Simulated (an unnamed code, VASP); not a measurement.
## Two plane-wave programs on HgTe

```xyz
2
Lattice="0.0000 2.9215 2.9215 2.9215 0.0000 2.9215 2.9215 2.9215 0.0000" Properties=species:S:1:pos:R:3 pbc="T T T"
Hg    0.0000    0.0000    0.0000
Te    2.9215    2.9215    2.9215
```

Alike in both runs: task relaxation of cell and atoms; functional PBE; k mesh 6 × 6 × 6; occupations gaussian, width 0.1 eV; no spin polarisation.

|  | VASP | unnamed code |
| --- | --- | --- |
| version | VASP 6.6.1 | unnamed code |
| potentials or method | VASP PAW PBE potentials, release 64 (Hg, Te), cutoff 500 eV | scalar-relativistic, plane waves, PAW |
| valence electrons in the cell | 18 | 36 |

```tsv
	VASP	unnamed code	unnamed code less VASP
gap on the k mesh at the Fermi level, each at its own relaxed structure (eV)	none	none	-
relaxed volume (Å³/atom)	28.94	28.76	-0.176
relaxed cell length with the largest relative difference (Å)	4.342	4.333	-0.0088
```

A gap of «none» marks a metal or a gap that the smearing closes. VASP's potentials hold 18 valence electrons a cell and the unnamed code's 36, so a difference there can come from the potentials and not from the codes.

Neither program's run includes spin-orbit coupling. Noted on VASP's run: the volume moved by over 15 %.

Run times:

|  | VASP | unnamed code |
| --- | --- | --- |
| wall time | not given | 2.5 s |
| run on | 1 core | 1 thread |
| processor | Intel Xeon 8259CL | Intel Xeon 6975P-C (Granite Rapids) |
| launch command | `mpirun -np 1 vasp_std > vasp.out` | `dft run input.yaml --threads 1 --pin off --max-ram 2560MiB --backend cpu --events-out ev --progress --plain --runs-dir out` |

Each run was timed once on a shared host, so it is rough. The unnamed code's time covers its whole relaxation, of 3 steps. The unnamed code was a development build.
